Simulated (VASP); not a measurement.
A run of VASP 6.6.1:

Contents of INCAR:

```
SYSTEM = As
ALGO = Normal ; EDIFF = 1E-7
EDIFFG = -0.005 ; ENCUT = 500
GGA_COMPAT = .FALSE. ; IBRION = 2
ISIF = 3 ; ISMEAR = -1
LASPH = .TRUE. ; LCHARG = .FALSE.
LREAL = .FALSE. ; LWAVE = .FALSE.
NELM = 120 ; NELMIN = 4
NSW = 60 ; PREC = Accurate
PSTRESS = 310.0 ; SIGMA = 0.1
```

The input KPOINTS:

```
k-points
0
G
  17 17 17
  0 0 0
```

File POSCAR:

```
As
1.0
   -1.5416486574      1.5416486574      1.5416486574
    1.5416486574     -1.5416486574      1.5416486574
    1.5416486574      1.5416486574     -1.5416486574
As
1
Direct
    0.0000000000      0.0000000000      0.0000000000
```

Potentials or basis: VASP PAW LDA potentials, release 64 (As).

Launch:

```console
$ cat potpaw_LDA.64/As/POTCAR > POTCAR
$ mpirun -np 1 vasp_std > vasp.out
```

Hardware: 1 thread of Intel Xeon 8481C (shared host).

Task: How long does it take, and how much memory?

Result: Wall time 27 s on 1 thread of Intel Xeon 8481C (shared host), peak memory 0.13 GiB. Counts: scf iterations 22, k points 165, ion steps 3.
